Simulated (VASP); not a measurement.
# AlRu (Pm-3m) in VASP: further runs

The runs below take AlRu through single point, with r2SCAN.

Program: VASP 6.6.1. These are calculated values, not measurements. Logs are shortened: lines on timing, memory, paths and dates and some standing lists are left out, and cuts for length are marked.

**1. The cell of the first run**

It takes space group Pm-3m (No. 221, cubic). Conventional cell: a = 2.938 Å, b = 2.938 Å, c = 2.938 Å, α = 90.00°, β = 90.00°, γ = 90.00°. Within 3.4 Å of Al (site symmetry m-3m) lie 8 Ru at 2.54 Å and 6 Al at 2.94 Å. Ru (site symmetry m-3m) has 8 Al at 2.54 Å and 6 Ru at 2.94 Å within 3.4 Å.

**2. Single point, r2SCAN (equal strain along all axes, cell held: -1.5 %)**

Contents of POSCAR:

```
AlRu
1.0
    2.9377580084      0.0000000000      0.0000000000
    0.0000000000      2.9377580084      0.0000000000
    0.0000000000      0.0000000000      2.9377580084
Al Ru
1 1
Direct
    0.0000000000      0.0000000000      0.0000000000
    0.5000000000      0.5000000000      0.5000000000
```

Contents of INCAR.step1:

```
PREC = Accurate ; ENCUT = 520
ISMEAR = 0 ; SIGMA = 0.1
LREAL = F ; LASPH = T
NELM = 100 ; NBANDS = 16
GGA = PE ; ALGO = Normal
EDIFF = 1E-4 ; LWAVE = T
LCHARG = F
```

Contents of INCAR.step2:

```
PREC = Accurate ; ENCUT = 520
EDIFF = 1E-6 ; ISMEAR = 0
SIGMA = 0.1 ; LREAL = F
LASPH = T ; NELM = 100
ALGO = Normal ; ISIF = 2
LWAVE = F ; LCHARG = F
METAGGA = R2SCAN ; LMIXTAU = T
NBANDS = 16 ; ISTART = 1
```

Contents of KPOINTS:

```
Automatic mesh
0
Gamma
  18 18 18
```

Potentials or basis: VASP PAW PBE potentials, release 64 (Al, Ru_pv).

The run is started by

```sh
$ cat potpaw_PBE.64/Al/POTCAR potpaw_PBE.64/Ru_pv/POTCAR > POTCAR
$ cp INCAR.step1 INCAR
$ mpirun -np 1 vasp_std > vasp.out
$ cp INCAR.step2 INCAR
$ mpirun -np 1 vasp_std > vasp.out
```

OUTCAR:

```text
PREC = Accurate
   ENCUT = 520
   EDIFF = 1E-6
   ISMEAR = 0
   LREAL = F
   LASPH = T
   NELM = 100
   ISIF = 2
   METAGGA = R2SCAN
   ISTART = 1

 ion  position               nearest neighbor table
   1  0.000  0.000  0.000-   2 2.54   2 2.54   2 2.54   2 2.54   2 2.54   2 2.54   2 2.54   2 2.54

   2  0.500  0.500  0.500-   1 2.54   1 2.54   1 2.54   1 2.54   1 2.54   1 2.54   1 2.54   1 2.54

  LATTYP: Found a simple cubic cell.
 ALAT       =     2.9377580084

  Lattice vectors:

 A1 = (   2.9377580084,   0.0000000000,   0.0000000000)
 A2 = (   0.0000000000,   2.9377580084,   0.0000000000)
 A3 = (   0.0000000000,   0.0000000000,   2.9377580084)

Analysis of symmetry for initial positions (statically):
=====================================================================
 Subroutine PRICEL returns:
 Original cell was already a primitive cell.

 Routine SETGRP: Setting up the symmetry group for a
 simple cubic supercell.

 Subroutine GETGRP returns: Found 48 space group operations
 (whereof 48 operations were pure point group operations)
 out of a pool of 48 trial point group operations.

The static configuration has the point symmetry O_h .

Analysis of symmetry for dynamics (positions and initial velocities):
=====================================================================
 Subroutine PRICEL returns:
 Original cell was already a primitive cell.

 Routine SETGRP: Setting up the symmetry group for a
 simple cubic supercell.

 Subroutine GETGRP returns: Found 48 space group operations
 (whereof 48 operations were pure point group operations)
 out of a pool of 48 trial point group operations.

The dynamic configuration has the point symmetry O_h .

 Subroutine INISYM returns: Found 48 space group operations
 (whereof 48 operations are pure point group operations),
 and found     1 'primitive' translations

----------------------------------------------------------------------------------------

                                     Primitive cell

  volume of cell :      25.3541

  direct lattice vectors                    reciprocal lattice vectors
     2.937758008  0.000000000  0.000000000     0.340395634  0.000000000  0.000000000
     0.000000000  2.937758008  0.000000000     0.000000000  0.340395634  0.000000000
     0.000000000  0.000000000  2.937758008     0.000000000  0.000000000  0.340395634

  length of vectors
     2.937758008  2.937758008  2.937758008     0.340395634  0.340395634  0.340395634

  position of ions in fractional coordinates (direct lattice)
     0.000000000  0.000000000  0.000000000
     0.500000000  0.500000000  0.500000000

  ion indices of the primitive-cell ions
   primitive index   ion index
                 1           1
                 2           2

----------------------------------------------------------------------------------------

 KPOINTS: Automatic mesh

Automatic generation of k-mesh.
 Grid dimensions read from file:
 generate k-points for:   18   18   18

 Generating k-lattice:

  Cartesian coordinates                     Fractional coordinates (reciprocal lattice)
     0.018910869  0.000000000  0.000000000     0.055555556  0.000000000  0.000000000
     0.000000000  0.018910869  0.000000000     0.000000000  0.055555556  0.000000000
     0.000000000  0.000000000  0.018910869     0.000000000  0.000000000  0.055555556

  Length of vectors
     0.018910869  0.018910869  0.018910869

  Shift w.r.t. Gamma in fractional coordinates (k-lattice)
     0.000000000  0.000000000  0.000000000

 Subroutine IBZKPT returns following result:
 ===========================================

 Found    220 irreducible k-points:

 Following reciprocal coordinates:
            Coordinates               Weight
  0.000000  0.000000  0.000000      1.000000
  0.055556  0.000000  0.000000      6.000000
  0.111111  0.000000  0.000000      6.000000
  0.166667  0.000000  0.000000      6.000000
  0.222222  0.000000  0.000000      6.000000
  0.277778  0.000000  0.000000      6.000000
[... 16 lines left out ...]
  0.277778  0.111111  0.000000     24.000000
  0.333333  0.111111  0.000000     24.000000
 [... further k-points ...]
   k-points           NKPTS =    220   k-points in BZ     NKDIM =    220   number of bands    NBANDS=     16
   number of dos      NEDOS =    301   number of ions     NIONS =      2
   total plane-waves  NPLWV =  13824
   dimension x,y,z NGX =    24 NGY =   24 NGZ =   24
   dimension x,y,z NGXF=    48 NGYF=   48 NGZF=   48
   ions per type =               1   1
   NGX,Y,Z   is equivalent  to a cutoff of  13.58, 13.58, 13.58 a.u.
   NGXF,Y,Z  is equivalent  to a cutoff of  27.16, 27.16, 27.16 a.u.
 SYSTEM =  unknown system
   PREC   = accura    normal or accurate (medium, high low for compatibility)
   ISTART =      1    job   : 0-new  1-cont  2-samecut
   ICHARG =      0    charge: 1-file 2-atom 10-const
   ISPIN  =      1    spin polarized calculation?
   LNONCOLLINEAR =      F non collinear calculations
   LSORBIT =      F    spin-orbit coupling
   LASPH  =      T    aspherical Exc in radial PAW
   ENCUT  =  520.0 eV  38.22 Ry    6.18 a.u.   5.46  5.46  5.46*2*pi/ulx,y,z
   NELM   =    100;   NELMIN=  2; NELMDL=  0     # of ELM steps
   EDIFF  = 0.1E-05   stopping-criterion for ELM
   LREAL  =      F    real-space projection
   EDIFFG = 0.1E-04   stopping-criterion for IOM
   NSW    =      0    number of steps for IOM
   IBRION =     -1    ionic relax: 0-MD 1-quasi-New 2-CG
   NFREE  =      0    steps in history (QN), initial steepest desc. (CG)
   ISIF   =      2    stress and relaxation
   ISYM   =      2    0-nonsym 1-usesym 2-fastsym
   POTIM  = 0.5000    time-step for ionic-motion
   TEBEG  =    0.0;   TEEND  =   0.0 temperature during run
   PSTRESS=    0.0 pullay stress
   NELECT =      17.0000    total number of electrons
   NUPDOWN=      -1.0000    fix difference up-down
   EMIN   =  10.00;   EMAX   =-10.00  energy-range for DOS
   EFERMI =   0.00;   METHOD = LEGACY
   ISMEAR =     0;   SIGMA  =   0.10  broadening in eV -4-tet -1-fermi 0-gaus
   EFERMI_NEDOS =   21; number of points for ismear=-14 and -15
   IALGO  =     38    algorithm
   IMIX   =      4    mixing-type and parameters
     AMIX     =   0.40;   BMIX     =  1.00
     AMIX_MAG =   1.60;   BMIX_MAG =  1.00
  volume/ion in A,a.u.               =      12.68        85.55
  Fermi-wavevector in a.u.,A,eV,Ry     =   1.432875  2.707742 27.934559  2.053132
  Thomas-Fermi vector in A             =   2.552455
   LORBIT       =      0    0 simple, 1 ext, 2 COOP (PROOUT), +10 PAW based schemes
   METAGGA = R2SCAN    functional components
   LHFCALC =     F    Hartree Fock is set to
   AEXX    =    0.0000 exact exchange contribution
   IVDW    =     0    specifies the selected vdW correction
   LEPSILON=     F    determine dielectric tensor
   LRPA    =     F    only Hartree local field effects (RPA)
 non-spin polarized calculation
 Gauss-broadening in eV      SIGMA  =   0.10
  energy-cutoff  :      520.00
  volume of cell :       25.35
 maximum number of plane-waves:       711
 NGX is ok and might be reduce to    24

 number of electron      17.0000002 magnetization

 Free energy of the ion-electron system (eV)
  ---------------------------------------------------
  ext. energy  EPLUGINS =         0.00000000
  ---------------------------------------------------
  free energy    TOTEN  =       -33.57531690 eV

  energy without entropy =      -33.56906886  energy(sigma->0) =      -33.57219288

 E-fermi :  11.3406     XC(G=0): -13.9246

 val. band max:       11.3405036173   @ k =   0.1111   0.1111   0.0000
 cond. band min:      11.3450876660   @ k =   0.2778   0.1111   0.0556
 fundamental gap:      0.0045840487
 Fermi energy:        11.3405892959

 k-point     1 :       0.0000    0.0000    0.0000
  band No.  band energies     occupation
      1     -31.7410      2.00000
      2     -31.7410      2.00000
      3     -31.7410      2.00000
      4       0.8546      2.00000
      5       7.3471      2.00000
      6       7.3471      2.00000
[... 8 lines left out ...]
     15      23.1649      0.00000
     16      28.9372      0.00000

 k-point     2 :       0.0556    0.0000    0.0000
  band No.  band energies     occupation
      1     -31.7497      2.00000
      2     -31.7402      2.00000
      3     -31.7402      2.00000
      4       0.9207      2.00000
      5       7.3716      2.00000
      6       7.3721      2.00000
[... 8 lines left out ...]
     15      23.4468      0.00000
     16      29.1226      0.00000

 k-point     3 :       0.1111    0.0000    0.0000
  band No.  band energies     occupation
      1     -31.7747      2.00000
      2     -31.7381      2.00000
      3     -31.7381      2.00000
      4       1.1169      2.00000
      5       7.4368      2.00000
      6       7.4433      2.00000
[... 8 lines left out ...]
     15      24.0673      0.00000
     16      29.6934      0.00000

 k-point     4 :       0.1667    0.0000    0.0000
  band No.  band energies     occupation
      1     -31.8128      2.00000
      2     -31.7348      2.00000
      3     -31.7348      2.00000
      4       1.4370      2.00000
      5       7.5076      2.00000
      6       7.5566      2.00000
[... 8 lines left out ...]
     15      24.7072      0.00000
     16      30.6585      0.00000
[... 324 lines left out ...]
 k-point    22 :       0.2222    0.1111    0.0000
  band No.  band energies     occupation
      1     -31.8559      2.00000
      2     -31.7638      2.00000
      3     -31.7279      2.00000
      4       2.1117      2.00000
      5       7.6230      2.00000
      6       7.8077      2.00000
[... 8 lines left out ...]
     15      25.8567      0.00000
     16      29.0323      0.00000

 k-point    23 :       0.2778    0.1111    0.0000
  band No.  band energies     occupation
      1     -31.9048      2.00000
      2     -31.7592      2.00000
      3     -31.7236      2.00000
      4       2.6333      2.00000
      5       7.5011      2.00000
      6       7.9706      2.00000
[... 8 lines left out ...]
     15      26.4733      0.00000
     16      27.9317      0.00000

 k-point    24 :       0.3333    0.1111    0.0000
  band No.  band energies     occupation
      1     -31.9505      2.00000
      2     -31.7550      2.00000
      3     -31.7196      2.00000
      4       3.2363      2.00000
      5       7.1794      2.00000
      6       8.1386      2.00000
[... 8 lines left out ...]
     15      26.6763      0.00000
     16      27.1237      0.00000

 [... further k-points ...]
[... 5 lines left out ...]
  --------------------------------------------------------------------------------------
  -------------------------------------------------------------------------------------
  Total        1.7721769      1.7721769      1.7721769      0.0000000     -0.0000000      0.0000000
  in kB      111.9875154    111.9875154    111.9875154      0.0000000     -0.0000000      0.0000000
  external PRESSURE =     111.9875154 kB  Pullay stress =       0.0000000 kB

 VOLUME and BASIS-vectors are now :
 -----------------------------------------------------------------------------
  energy-cutoff  :      520.00
  volume of cell :       25.35
      direct lattice vectors                 reciprocal lattice vectors
     2.937758008  0.000000000  0.000000000     0.340395634  0.000000000  0.000000000
     0.000000000  2.937758008  0.000000000     0.000000000  0.340395634  0.000000000
     0.000000000  0.000000000  2.937758008     0.000000000  0.000000000  0.340395634

 POSITION                                       TOTAL-FORCE (eV/Angst)
 -----------------------------------------------------------------------------------
      0.00000      0.00000      0.00000         0.000000      0.000000      0.000000
      1.46888      1.46888      1.46888         0.000000      0.000000      0.000000
 -----------------------------------------------------------------------------------
    total drift:                                0.000000     -0.000000     -0.000000

  FREE ENERGIE OF THE ION-ELECTRON SYSTEM (eV)
  ---------------------------------------------------
  free  energy   TOTEN  =       -33.5753168995 eV

  energy  without entropy=      -33.5690688606  energy(sigma->0) =      -33.57219288
```

Wall time 3.1 min (1 thread of Intel Xeon Platinum 8375C at 2.90GHz (Ice Lake), shared host); peak memory 0.21 GiB.

What came out:

```
Free energy            : -33.5753 eV
Pressure               : 11.2 GPa
Band gap on the k mesh : zero (an odd number of electrons rules out a gap without spin polarisation)
```

Levels at points of the mesh, in eV from the Fermi level:
| k point | band 5 | band 6 | band 7 | band 8 | band 9 | band 10 | band 11 | band 12 | band 13 | band 14 |
| --- | --- | --- | --- | --- | --- | --- | --- | --- | --- | --- |
| (0.00, 0.00, 0.00) | -3.99 | -3.99 | 0.20 | 0.20 | 0.20 | 6.82 | 6.82 | 6.82 | 10.42 | 11.82 |
| (0.50, 0.00, 0.00) | -5.77 | -3.05 | -1.80 | -1.80 | 0.49 | 2.74 | 7.71 | 10.42 | 11.93 | 11.93 |
| (0.50, 0.50, 0.00) | -3.37 | -1.49 | -1.49 | -1.35 | -1.35 | 1.88 | 6.06 | 7.37 | 10.42 | 11.90 |
| (0.50, 0.50, 0.50) | -5.23 | -5.23 | 1.98 | 1.98 | 3.57 | 4.48 | 4.48 | 4.48 | 9.53 | 9.53 |

Caveat: the cell differs from its parent crystal (equal strain along all axes, cell held: -1.5 %); the cell stands under pressure; the PAW data sets were made with another functional, which shifts forces and pressure a little.

**3. Single point, r2SCAN**

This run uses another cell than the first one, of 13.27 Å³/atom.

Contents of POSCAR:

```
AlRu
1.0
    2.9824954400      0.0000000000      0.0000000000
    0.0000000000      2.9824954400      0.0000000000
    0.0000000000      0.0000000000      2.9824954400
Al Ru
1 1
Direct
    0.0000000000      0.0000000000      0.0000000000
    0.5000000000      0.5000000000      0.5000000000
```

Contents of INCAR.step1:

```
  ALGO = Normal
  EDIFF = 1E-4
  ENCUT = 520
  GGA = PE
  ISMEAR = 0
  LASPH = T
  LCHARG = F
  LREAL = F
  LWAVE = T
  NBANDS = 16
  NELM = 60
  PREC = Accurate
  SIGMA = 0.1
```

Contents of INCAR.step2:

```
  ALGO = Normal
  EDIFF = 1E-6
  ENCUT = 520
  ISIF = 2
  ISMEAR = 0
  ISTART = 1
  LASPH = T
  LCHARG = T
  LELF = T
  LMIXTAU = T
  LREAL = F
  LVHAR = T
  LWAVE = F
  METAGGA = R2SCAN
  NBANDS = 16
  NELM = 60
  PREC = Accurate
  SIGMA = 0.1
```

Contents of KPOINTS:

```
k-points
0
Gamma
  18 18 18
```

Potentials or basis: VASP PAW PBE potentials, release 64 (Al, Ru_pv).

The run is started by

```sh
$ cat potpaw_PBE.64/Al/POTCAR potpaw_PBE.64/Ru_pv/POTCAR > POTCAR
$ cp INCAR.step1 INCAR
$ mpirun -np 1 vasp_std > vasp.out
$ cp INCAR.step2 INCAR
$ mpirun -np 1 vasp_std > vasp.out
```

Wall time 2.7 min (1 thread of Intel Xeon Platinum 8375C at 2.90GHz (Ice Lake), shared host); peak memory 0.21 GiB.

It converged, with:

- Free energy: -33.6155 eV
- Pressure: 0.0 GPa
- Band gap on the k mesh: zero (an odd number of electrons rules out a gap without spin polarisation)

Levels at points of the mesh, in eV from the Fermi level:
```tsv
k point	band 5	band 6	band 7	band 8	band 9	band 10	band 11	band 12	band 13	band 14
(0.00, 0.00, 0.00)	-3.72	-3.72	0.19	0.19	0.19	6.58	6.58	6.58	10.37	11.54
(0.50, 0.00, 0.00)	-5.69	-2.83	-1.70	-1.70	0.45	2.56	7.75	10.37	11.68	11.68
(0.50, 0.50, 0.00)	-3.17	-1.47	-1.47	-1.25	-1.25	1.76	5.73	6.87	10.37	11.52
(0.50, 0.50, 0.50)	-4.95	-4.95	1.86	1.86	3.27	4.36	4.36	4.36	9.07	9.07
```

Caveat: the PAW data sets were made with another functional, which shifts forces and pressure a little.

**4. Single point, r2SCAN (equal strain along all axes, cell held: +1.5 %)**

Contents of POSCAR:

```
AlRu
1.0
    3.0272328716      0.0000000000      0.0000000000
    0.0000000000      3.0272328716      0.0000000000
    0.0000000000      0.0000000000      3.0272328716
Al Ru
1 1
Direct
    0.0000000000      0.0000000000      0.0000000000
    0.5000000000      0.5000000000      0.5000000000
```

Contents of INCAR.step1:

```
PREC = Accurate
ENCUT = 520
ISMEAR = 0
SIGMA = 0.1
LREAL = F
LASPH = T
NELM = 100
NBANDS = 16
GGA = PE
ALGO = Normal
EDIFF = 1E-4
LWAVE = T
LCHARG = F
```

Contents of INCAR.step2:

```
PREC = Accurate
ENCUT = 520
EDIFF = 1E-7
ISMEAR = 0
SIGMA = 0.1
LREAL = F
LASPH = T
NELM = 100
ALGO = Normal
ISIF = 2
LWAVE = F
LCHARG = T
METAGGA = R2SCAN
LMIXTAU = T
LELF = T
LVHAR = T
NBANDS = 16
ISTART = 1
```

Contents of KPOINTS:

```
regular mesh
0
Gamma
  18 18 18
```

The run is started by

```sh
$ cat potpaw_PBE.64/Al/POTCAR potpaw_PBE.64/Ru_pv/POTCAR > POTCAR
$ cp INCAR.step1 INCAR
$ mpirun -np 1 vasp_std > vasp.out
$ cp INCAR.step2 INCAR
$ mpirun -np 1 vasp_std > vasp.out
```

Run time: 2.9 min. Hardware: 1 thread of Intel Xeon Platinum 8375C at 2.90GHz (Ice Lake), shared host; peak memory 0.22 GiB.

The run converged. Its results:

| Item | Value |
| --- | --- |
| Free energy | -33.5807 eV |
| Pressure | -9.0 GPa |
| Band gap on the k mesh | zero (an odd number of electrons rules out a gap without spin polarisation) |

Levels at points of the mesh, in eV from the Fermi level:
| k point | band 6 | band 7 | band 8 | band 9 | band 10 | band 11 | band 12 | band 13 |
| --- | --- | --- | --- | --- | --- | --- | --- | --- |
| (0.00, 0.00, 0.00) | -3.47 | 0.17 | 0.17 | 0.17 | 6.35 | 6.35 | 6.35 | 10.33 |
| (0.50, 0.00, 0.00) | -2.63 | -1.60 | -1.60 | 0.42 | 2.39 | 7.78 | 10.33 | 11.44 |
| (0.50, 0.50, 0.00) | -1.44 | -1.44 | -1.16 | -1.16 | 1.64 | 5.43 | 6.40 | 10.33 |
| (0.50, 0.50, 0.50) | -4.69 | 1.74 | 1.74 | 2.99 | 4.25 | 4.25 | 4.25 | 8.64 |

Caveat: the cell differs from its parent crystal (equal strain along all axes, cell held: +1.5 %); the cell stands under tension; the PAW data sets were made with another functional, which shifts forces and pressure a little.

**5. Overview**

| cell | gap on the mesh (eV) | pressure (GPa) |
| --- | --- | --- |
| a = 2.938 Å, 2 atoms | none | 11.2 |
| a = 2.982 Å, 2 atoms | none | 0.0 |
| a = 3.027 Å, 2 atoms | none | -9.0 |

Alike in all rows: task single point; level r2SCAN; potentials or basis VASP PAW PBE potentials, release 64 (Al, Ru_pv); no spin polarisation; k mesh 18 × 18 × 18; cutoff (eV) 520; smearing gaussian 0.1 eV.

Caveats: the PAW data sets were made with another functional, which shifts forces and pressure a little; the cell stands under pressure (at least some runs); the cell stands under tension (at least some runs).

Absolute energies hang on the potentials; compare differences alone.
